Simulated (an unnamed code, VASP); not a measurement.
# Ni in VASP and in the unnamed code

```
Ni
1.0
     2.46581    0.00000    0.00000
    -1.23291    2.13546    0.00000
     0.00000    0.00000    3.99052
Ni
2
Direct
  0.33333 0.66667 0.25000
  0.66667 0.33333 0.75000
```

Alike in both runs: task relaxation of cell and atoms; functional PBE; k mesh 12 × 12 × 6; occupations gaussian, width 0.1 eV; collinear spin.

|  | VASP | unnamed code |
| --- | --- | --- |
| version | VASP 6.6.1 | unnamed code |
| potentials or method | VASP PAW PBE potentials, release 64 (Ni) | scalar-relativistic, plane waves, PAW |
| plane-wave cutoff (eV) | 600 | 420 |
| valence electrons in the cell | 20 | 36 |

```csv
,VASP,unnamed code,unnamed code less VASP
"gap on the k mesh at the Fermi level, each at its own relaxed structure (eV)",none,none,-
net moment per atom (μB),0.70,0.71,+0.013
size of the moment on the site where the two differ most (μB),0.71,0.75,+0.040
relaxed volume (Å³/atom),10.94,10.94,+0.005
relaxed length of the cell vector where the two differ most in proportion (Å),4.073,4.079,+0.0066
```

Site moments also hang on the region over which each program counts them. A gap of «none» marks a metal or a gap that the smearing closes. VASP's potentials hold 20 valence electrons a cell and the unnamed code's 36, so a difference there can come from the potentials and not from the codes.

How long it took:

|  | VASP | unnamed code |
| --- | --- | --- |
| wall time | not given | 26 s |
| run on | 1 core | 1 thread |
| processor | virtual AMD Turin | Intel Xeon at 2.7 GHz |
| launch command | `mpirun -np 1 vasp_std > vasp.out` | `dft run input.yaml --threads 1 --pin off --max-ram 2560MiB --backend cpu --events-out ev --progress --plain --runs-dir out` |

Each run was timed once on a host shared with other jobs, which can slow it. The unnamed code's time covers its whole relaxation, of 5 steps. The unnamed code was a development build.
